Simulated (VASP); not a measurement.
# BeB2N in VASP: further runs

The runs below take BeB2N through single point, relaxation of cell and atoms, with PBE.

All numbers are computed with VASP 6.6.1; they aren't measurements. Logs are shortened: lines on timing, memory, paths and dates and some standing lists are left out, and cuts for length are marked.

## 1. The cell of the first run

Symmetry: C2/m, No. 12, monoclinic system. The conventional cell has a = 7.095 Å, b = 3.109 Å, c = 2.668 Å, α = 90.00°, β = 90.15°, γ = 90.00°. Within 2.7 Å of Be (site symmetry 2/m) lie 4 N at 2.05 Å and 8 B at 2.35 Å and 2 Be at 2.67 Å. Within 2.1 Å of B (site symmetry -1) lie 2 B at 1.55 Å and 2 N at 1.94 Å. N (site symmetry 2/m) has 4 B at 1.94 Å and 4 Be at 2.05 Å within 2.6 Å.

## 2. Single point, PBE

The input, INCAR:

```
  PREC = Accurate
  ENCUT = 520
  EDIFF = 1E-6
  ISMEAR = 0
  SIGMA = 0.1
  LREAL = False
  LASPH = True
  NELM = 80
  ALGO = Normal
  ISIF = 2
  LWAVE = False
  LCHARG = True
  GGA = PE
  LELF = True
  LVHAR = True
  NBANDS = 14
```

The input, KPOINTS:

```
Automatic mesh
0
Gamma
  6 6 6
```

The input, POSCAR:

```
BeB2N
1.0
    3.5463808887     -1.5547491359      0.0960324602
    3.5463808887      1.5547491359      0.0960324602
   -0.0792294930      0.0000000000      2.6667885799
Be B N
1 2 1
Direct
    0.0000000000      0.0000000000      0.0000000000
    0.0000000000      0.5000000000      0.5000000000
    0.5000000000      0.0000000000      0.5000000000
    0.5000000000      0.5000000000      0.5000000000
```

Potentials or basis: VASP PAW PBE potentials, release 64 (Be, B, N).

Started as:

```console
cat potpaw_PBE.64/Be/POTCAR potpaw_PBE.64/B/POTCAR potpaw_PBE.64/N/POTCAR > POTCAR
mpirun -np 1 vasp_std > vasp.out
```

OUTCAR:

```text
PREC = Accurate
   ENCUT = 520
   EDIFF = 1E-6
   ISMEAR = 0
   LREAL = False
   LASPH = True
   NELM = 80
   ISIF = 2
   GGA = PE

 ion  position               nearest neighbor table
   1  0.000  0.000  0.000-   4 2.05   4 2.05   4 2.05   4 2.05
   2  0.000  0.500  0.500-   3 1.55   3 1.55   4 1.94   4 1.94
   3  0.500  0.000  0.500-   2 1.55   2 1.55   4 1.94   4 1.94
   4  0.500  0.500  0.500-   2 1.94   3 1.94   3 1.94   2 1.94   1 2.05   1 2.05   1 2.05   1 2.05

  LATTYP: Found a base centered monoclinic cell.
 ALAT       =     7.0953617642
 B/A-ratio  =     0.4382437958
 C/A-ratio  =     0.3760153959
 COS(beta)  =    -0.0026285744

  Lattice vectors:

 A1 = (   3.5463808887,  -1.5547491359,   0.0960324602)
 A2 = (   3.5463808887,   1.5547491359,   0.0960324602)
 A3 = (  -0.0792294930,   0.0000000000,   2.6667885799)

Analysis of symmetry for initial positions (statically):
=====================================================================
 Subroutine PRICEL returns:
 Original cell was already a primitive cell.

 Routine SETGRP: Setting up the symmetry group for a
 base centered monoclinic supercell.

 Subroutine GETGRP returns: Found  4 space group operations
 (whereof  4 operations were pure point group operations)
 out of a pool of  4 trial point group operations.

The static configuration has the point symmetry C_2h.

Analysis of symmetry for dynamics (positions and initial velocities):
=====================================================================
 Subroutine PRICEL returns:
 Original cell was already a primitive cell.

 Routine SETGRP: Setting up the symmetry group for a
 base centered monoclinic supercell.

 Subroutine GETGRP returns: Found  4 space group operations
 (whereof  4 operations were pure point group operations)
 out of a pool of  4 trial point group operations.

The dynamic configuration has the point symmetry C_2h.

 Subroutine INISYM returns: Found  4 space group operations
 (whereof  4 operations are pure point group operations),
 and found     1 'primitive' translations

----------------------------------------------------------------------------------------

                                     Primitive cell

  volume of cell :      29.4316

  direct lattice vectors                    reciprocal lattice vectors
     3.546380889 -1.554749136  0.096032460     0.140875468 -0.321595290  0.004185368
     3.546380889  1.554749136  0.096032460     0.140875468  0.321595290  0.004185368
    -0.079229493  0.000000000  2.666788580    -0.010146000  0.000000000  0.374681422

  length of vectors
[... 97 lines left out ...]
   NELECT =      13.0000    total number of electrons
   NUPDOWN=      -1.0000    fix difference up-down
   EMIN   =  10.00;   EMAX   =-10.00  energy-range for DOS
   EFERMI =   0.00;   METHOD = LEGACY
   ISMEAR =     0;   SIGMA  =   0.10  broadening in eV -4-tet -1-fermi 0-gaus
   EFERMI_NEDOS =   21; number of points for ismear=-14 and -15
   IALGO  =     38    algorithm
   IMIX   =      4    mixing-type and parameters
     AMIX     =   0.40;   BMIX     =  1.00
     AMIX_MAG =   1.60;   BMIX_MAG =  1.00
  volume/ion in A,a.u.               =       7.36        49.65
  Fermi-wavevector in a.u.,A,eV,Ry     =   1.246765  2.356045 21.149225  1.554424
  Thomas-Fermi vector in A             =   2.380928
   LORBIT       =      0    0 simple, 1 ext, 2 COOP (PROOUT), +10 PAW based schemes
   GGA     = PE    functional components
   LHFCALC =     F    Hartree Fock is set to
   AEXX    =    0.0000 exact exchange contribution
   IVDW    =     0    specifies the selected vdW correction
   LEPSILON=     F    determine dielectric tensor
   LRPA    =     F    only Hartree local field effects (RPA)
 non-spin polarized calculation
 Gauss-broadening in eV      SIGMA  =   0.10
  energy-cutoff  :      520.00
  volume of cell :       29.43
 maximum number of plane-waves:       806
 NGX is ok and might be reduce to    30
   NGX = 15   NGY = 15   NGZ =  9

 number of electron      12.9999999 magnetization

 Free energy of the ion-electron system (eV)
  ---------------------------------------------------
  ext. energy  EPLUGINS =         0.00000000
  ---------------------------------------------------
  free energy    TOTEN  =       -22.56292591 eV

  energy without entropy =      -22.56189816  energy(sigma->0) =      -22.56241204

 E-fermi :   6.9599     XC(G=0): -11.6248

 val. band max:        6.8787205882   @ k =   0.3333   0.3333   0.1667
 cond. band min:       7.0721094905   @ k =  -0.1667   0.5000   0.3333
 fundamental gap:      0.1933889023
 Fermi energy:         6.9599049206

 k-point     1 :       0.0000    0.0000    0.0000
  band No.  band energies     occupation
      1     -10.8340      2.00000
      2      -1.5978      2.00000
      3      -1.0863      2.00000
      4       1.4663      2.00000
      5       2.3482      2.00000
      6       4.5847      2.00000
      7      10.3148      0.00000
      8      10.3634      0.00000
      9      10.9290      0.00000
     10      13.6745      0.00000
     11      15.3638      0.00000
     12      17.8822      0.00000
     13      18.7669      0.00000
     14      18.9067      0.00000
[... 377 lines left out ...]
      1      -9.6677      2.00000
      2      -2.3638      2.00000
      3      -1.9096      2.00000
      4       1.1485      2.00000
      5       2.1869      2.00000
      6       3.7555      2.00000
      7       9.0488      0.00000
      8      11.1228      0.00000
      9      13.1605      0.00000
     10      13.6189      0.00000
     11      14.8681      0.00000
     12      16.3604      0.00000
     13      16.8695      0.00000
     14      18.0578      0.00000

 [... further k-points ...]
[... 5 lines left out ...]
  --------------------------------------------------------------------------------------
  -------------------------------------------------------------------------------------
  Total       -0.0070123      0.0549561      0.0039491      0.0000000      0.0000000      0.0151598
  in kB       -0.3817334      2.9916641      0.2149772      0.0000000      0.0000000      0.8252598
  external PRESSURE =       0.9416360 kB  Pullay stress =       0.0000000 kB

 VOLUME and BASIS-vectors are now :
 -----------------------------------------------------------------------------
  energy-cutoff  :      520.00
  volume of cell :       29.43
      direct lattice vectors                 reciprocal lattice vectors
     3.546380889 -1.554749136  0.096032460     0.140875468 -0.321595290  0.004185368
     3.546380889  1.554749136  0.096032460     0.140875468  0.321595290  0.004185368
    -0.079229493  0.000000000  2.666788580    -0.010146000  0.000000000  0.374681422

 POSITION                                       TOTAL-FORCE (eV/Angst)
 -----------------------------------------------------------------------------------
      0.00000      0.00000      0.00000        -0.000000      0.000000     -0.000000
      1.73358      0.77737      1.38141        -0.000000      0.000000     -0.000000
      1.73358     -0.77737      1.38141        -0.000000      0.000000     -0.000000
      3.50677      0.00000      1.42943         0.000000     -0.000000      0.000000
 -----------------------------------------------------------------------------------
    total drift:                                0.000000      0.000000      0.000000

  FREE ENERGIE OF THE ION-ELECTRON SYSTEM (eV)
  ---------------------------------------------------
  free  energy   TOTEN  =       -22.5629259090 eV

  energy  without entropy=      -22.5618981639  energy(sigma->0) =      -22.56241204
```

OSZICAR:

```text
N       E                     dE             d eps       ncg     rms          rms(c)
DAV:   1     0.264430199965E+02    0.26443E+02   -0.62760E+03  1904   0.816E+02
DAV:   2    -0.215687591680E+02   -0.48012E+02   -0.44002E+02  2542   0.178E+02
DAV:   3    -0.236619435807E+02   -0.20932E+01   -0.20691E+01  2500   0.338E+01
DAV:   4    -0.236743714481E+02   -0.12428E-01   -0.12422E-01  2158   0.293E+00
DAV:   5    -0.236744565152E+02   -0.85067E-04   -0.85060E-04  2454   0.195E-01    0.678E+00
DAV:   6    -0.227541702969E+02    0.92029E+00   -0.16585E+00  2450   0.788E+00    0.339E+00
DAV:   7    -0.225890235515E+02    0.16515E+00   -0.44906E-01  2526   0.462E+00    0.175E+00
DAV:   8    -0.225642627957E+02    0.24761E-01   -0.94635E-02  2494   0.198E+00    0.616E-01
DAV:   9    -0.225633638737E+02    0.89892E-03   -0.14351E-02  2570   0.837E-01    0.168E-01
DAV:  10    -0.225629220127E+02    0.44186E-03   -0.20845E-03  2388   0.350E-01    0.523E-02
DAV:  11    -0.225629267637E+02   -0.47510E-05   -0.27214E-04  2426   0.119E-01    0.132E-02
DAV:  12    -0.225629259090E+02    0.85468E-06   -0.94891E-06  2520   0.267E-02
   1 F= -.22562926E+02 E0= -.22562412E+02  d E =-.102775E-02
```

stdout:

```text
POSCAR found type information on POSCAR BeB N
 POSCAR found :  3 types and       4 ions
 scaLAPACK will be used
 LDA part: xc-table for (Slater+PW92), standard interpolation
 POSCAR, INCAR and KPOINTS ok, starting setup
 FFT: planning ... GRIDC
 FFT: planning ... GRID_SOFT
 FFT: planning ... GRID
 WAVECAR not read
 entering main loop
```

Run time: 53 s. Hardware: 1 thread of AMD EPYC 7R13, shared host; peak memory 0.13 GiB.

What came out:

```
Free energy : -22.5629 eV
Pressure    : 0.1 GPa
```

Levels at points of the mesh, in eV from the Fermi level:
```tsv
k point	band 3	band 4	band 5	band 6	band 7	band 8	band 9	band 10
(0.00, 0.00, 0.00)	-8.05	-5.49	-4.61	-2.38	3.35	3.40	3.97	6.71
(0.50, 0.00, 0.00)	-8.43	-7.83	-0.80	-0.66	1.55	4.14	5.63	6.56
(0.50, 0.50, 0.00)	-5.92	-4.78	-1.28	0.33	1.05	1.39	6.99	7.13
(0.00, 0.00, 0.50)	-7.32	-5.51	-3.94	-3.00	-1.66	2.82	3.98	5.98
(0.50, 0.00, 0.50)	-6.82	-6.80	-5.85	-3.56	-1.80	0.31	3.85	4.38
(0.50, 0.50, 0.50)	-6.94	-6.44	-4.87	-2.93	1.78	2.27	3.54	6.22
```

Caveat: the k points lie up to 0.39 Å⁻¹ apart.

## 3. Single point, PBE, collinear spin, ferromagnetic start

The input, INCAR:

```
ALGO = Normal
EDIFF = 1E-6
ENCUT = 520
GGA = PE
ISIF = 2
ISMEAR = 0
ISPIN = 2
LASPH = T
LCHARG = F
LORBIT = 11
LREAL = F
LWAVE = F
MAGMOM = 0 0 0 1
NBANDS = 18
NELM = 150
PREC = Accurate
SIGMA = 0.1
```

The input, KPOINTS:

```
k-points
0
Gamma
  6 6 6
```

The input, POSCAR:

```
BeB2N
1.0
    1.5547491359     -3.5476808820      0.0000000000
    1.5547491359      3.5476808820      0.0000000000
    0.0000000000      0.0000000000      2.6679652626
Be B N
1 2 1
Direct
    0.0000000000      0.0000000000      0.0000000000
    0.0000000000      0.5000000000      0.5000000000
    0.5000000000      0.0000000000      0.5000000000
    0.5000000000      0.5000000000      0.5000000000
```

Potentials or basis: VASP PAW PBE potentials, release 64 (Be, B, N).

Started as:

```console
cat potpaw_PBE.64/Be/POTCAR potpaw_PBE.64/B/POTCAR potpaw_PBE.64/N/POTCAR > POTCAR
mpirun -np 1 vasp_std > vasp.out
```

Wall time 1.7 min (1 thread of AMD EPYC 7R13, shared host); peak memory 0.15 GiB.

Results (log left out):

```
Free energy                                           : -22.5629 eV
Pressure                                              : 0.0 GPa
Net moment                                            : 0.00 μB per cell
Valence electrons inside the program's atomic spheres : Be 0.80; B 1.97; N 3.63
```

Stress tensor (GPa, compression positive):
```
 0.23  0.00  0.00
 0.00 -0.07  0.00
 0.00  0.00 -0.01
```

Levels at points of the mesh, in eV from the Fermi level:
Spin up:
| k point | band 2 | band 3 | band 4 | band 5 | band 6 | band 7 | band 8 | band 9 | band 10 | band 11 |
| --- | --- | --- | --- | --- | --- | --- | --- | --- | --- | --- |
| (0.00, 0.00, 0.00) | -8.56 | -8.04 | -5.49 | -4.61 | -2.37 | 3.36 | 3.40 | 3.97 | 6.72 | 8.41 |
| (0.50, 0.00, 0.00) | -11.55 | -8.43 | -7.83 | -0.80 | -0.66 | 1.55 | 4.14 | 5.63 | 6.56 | 7.86 |
| (0.50, 0.50, 0.00) | -13.39 | -5.92 | -4.78 | -1.28 | 0.33 | 1.06 | 1.39 | 6.99 | 7.13 | 7.28 |
| (0.00, 0.00, 0.50) | -9.07 | -7.32 | -5.51 | -3.94 | -3.00 | -1.66 | 2.82 | 3.99 | 5.98 | 6.30 |
| (0.50, 0.00, 0.50) | -9.62 | -6.82 | -6.80 | -5.85 | -3.56 | -1.80 | 0.31 | 3.85 | 4.38 | 8.47 |
| (0.50, 0.50, 0.50) | -10.70 | -6.94 | -6.44 | -4.87 | -2.92 | 1.78 | 2.27 | 3.54 | 6.22 | 7.89 |
Spin down:
```csv
k point,band 2,band 3,band 4,band 5,band 6,band 7,band 8,band 9,band 10,band 11
"(0.00, 0.00, 0.00)",-8.56,-8.04,-5.49,-4.61,-2.37,3.36,3.40,3.97,6.72,8.41
"(0.50, 0.00, 0.00)",-11.55,-8.43,-7.83,-0.80,-0.66,1.55,4.14,5.63,6.56,7.86
"(0.50, 0.50, 0.00)",-13.39,-5.92,-4.78,-1.28,0.33,1.06,1.39,6.99,7.13,7.28
"(0.00, 0.00, 0.50)",-9.07,-7.32,-5.51,-3.94,-3.00,-1.66,2.82,3.99,5.98,6.30
"(0.50, 0.00, 0.50)",-9.62,-6.82,-6.80,-5.85,-3.56,-1.80,0.31,3.85,4.38,8.47
"(0.50, 0.50, 0.50)",-10.70,-6.94,-6.44,-4.87,-2.92,1.78,2.27,3.54,6.22,7.89
```

Caveat: the k points lie up to 0.39 Å⁻¹ apart.

## 4. Single point, PBE

This run uses another cell than the first one, of 7.47 Å³/atom, 1.015 times its volume.

The input, INCAR:

```
PREC     = Accurate       # precision mode
ENCUT    = 520            # plane-wave cutoff, eV
EDIFF    = 1E-6           # SCF threshold, eV
ISMEAR   = 0              # smearing method
SIGMA    = 0.1            # smearing width, eV
LREAL    = False          # projectors in reciprocal space
LASPH    = True           # aspherical terms in the spheres
NELM     = 100            # most SCF steps
ALGO     = Normal         # electronic algorithm
ISIF     = 2              # what is computed and relaxed
LWAVE    = False          # write WAVECAR
LCHARG   = True           # write CHGCAR
GGA      = PE             # functional
LELF     = True           # ELF
LVHAR    = True         
NBANDS   = 14             # bands
```

The input, KPOINTS:

```
regular mesh
0
Gamma
  16 16 18
```

The input, POSCAR:

```
BeB2N
1.0
    1.5467473184     -3.6339857858      0.0000000000
    1.5467473184      3.6339857858      0.0000000000
    0.0000000000      0.0000000000      2.6578863283
Be B N
1 2 1
Direct
    0.0000000000      0.0000000000      0.0000000000
    0.0000000000      0.5000000000      0.5000000000
    0.5000000000      0.0000000000      0.5000000000
    0.5000000000      0.5000000000      0.5000000000
```

Potentials or basis: VASP PAW PBE potentials, release 64 (Be, B, N).

Started as:

```console
cat potpaw_PBE.64/Be/POTCAR potpaw_PBE.64/B/POTCAR potpaw_PBE.64/N/POTCAR > POTCAR
mpirun -np 1 vasp_std > vasp.out
```

OUTCAR:

```text
PREC = Accurate
   ENCUT = 520
   EDIFF = 1E-6
   ISMEAR = 0
   LREAL = False
   LASPH = True
   NELM = 100
   ISIF = 2
   GGA = PE

 ion  position               nearest neighbor table
   1  0.000  0.000  0.000-   4 2.04   4 2.04   4 2.04   4 2.04
   2  0.000  0.500  0.500-   3 1.55   3 1.55   4 1.97   4 1.97
   3  0.500  0.000  0.500-   2 1.55   2 1.55   4 1.97   4 1.97
   4  0.500  0.500  0.500-   2 1.97   3 1.97   3 1.97   2 1.97   1 2.04   1 2.04   1 2.04   1 2.04

  LATTYP: Found a base centered orthorhombic cell.
 ALAT       =     3.0934946368
 B/A-ratio  =     2.3494372627
 C/A-ratio  =     0.8591856914

  Lattice vectors:

 A1 = (   1.5467473184,  -3.6339857858,   0.0000000000)
 A2 = (   1.5467473184,   3.6339857858,   0.0000000000)
 A3 = (   0.0000000000,   0.0000000000,   2.6578863283)

Analysis of symmetry for initial positions (statically):
=====================================================================
 Subroutine PRICEL returns:
 Original cell was already a primitive cell.

 Routine SETGRP: Setting up the symmetry group for a
 base centered orthorhombic supercell.

 Subroutine GETGRP returns: Found  8 space group operations
[... 182 lines left out ...]
      4       1.3437      2.00000
      5       2.4453      2.00000
      6       4.6850      2.00000
      7      10.0319      0.00000
      8      10.2648      0.00000
      9      10.9479      0.00000
     10      13.1475      0.00000
     11      15.4504      0.00000
     12      17.6405      0.00000
     13      18.2738      0.00000
     14      18.8111      0.00000
[... 377 lines left out ...]
      1     -10.7288      2.00000
      2      -2.5175      2.00000
      3      -0.5896      2.00000
      4       1.3327      2.00000
      5       2.4394      2.00000
      6       4.7118      2.00000
      7       9.9731      0.00000
      8      10.3396      0.00000
      9      11.0006      0.00000
     10      13.0147      0.00000
     11      15.5053      0.00000
     12      17.5627      0.00000
     13      18.1628      0.00000
     14      18.8014      0.00000

 [... further k-points ...]
[... 5 lines left out ...]
  --------------------------------------------------------------------------------------
  -------------------------------------------------------------------------------------
  Total        0.0008182     -0.0065618     -0.0002321      0.0000000      0.0000000      0.0000000
  in kB        0.0438721     -0.3518547     -0.0124443      0.0000000      0.0000000      0.0000000
  external PRESSURE =      -0.1068090 kB  Pullay stress =       0.0000000 kB

 VOLUME and BASIS-vectors are now :
 -----------------------------------------------------------------------------
  energy-cutoff  :      520.00
  volume of cell :       29.88
      direct lattice vectors                 reciprocal lattice vectors
     1.546747318 -3.633985786  0.000000000     0.323259006 -0.137589971  0.000000000
     1.546747318  3.633985786  0.000000000     0.323259006  0.137589971  0.000000000
     0.000000000  0.000000000  2.657886328     0.000000000  0.000000000  0.376238814

 POSITION                                       TOTAL-FORCE (eV/Angst)
 -----------------------------------------------------------------------------------
      0.00000      0.00000      0.00000        -0.000000      0.000000      0.000000
      0.77337      1.81699      1.32894        -0.000000      0.000000      0.000000
      0.77337     -1.81699      1.32894        -0.000000      0.000000      0.000000
      1.54675      0.00000      1.32894         0.000000     -0.000000      0.000000
 -----------------------------------------------------------------------------------
    total drift:                                0.000000      0.000000      0.000000

  FREE ENERGIE OF THE ION-ELECTRON SYSTEM (eV)
  ---------------------------------------------------
  free  energy   TOTEN  =       -22.5258995179 eV

  energy  without entropy=      -22.5215706657  energy(sigma->0) =      -22.52373509
```

Wall time 7.2 min (1 thread of AMD EPYC 7R13, shared host); peak memory 0.37 GiB.

What came out:

* Free energy: -22.5259 eV
* Pressure: 0.0 GPa

(Continued in part 2 of 2.)
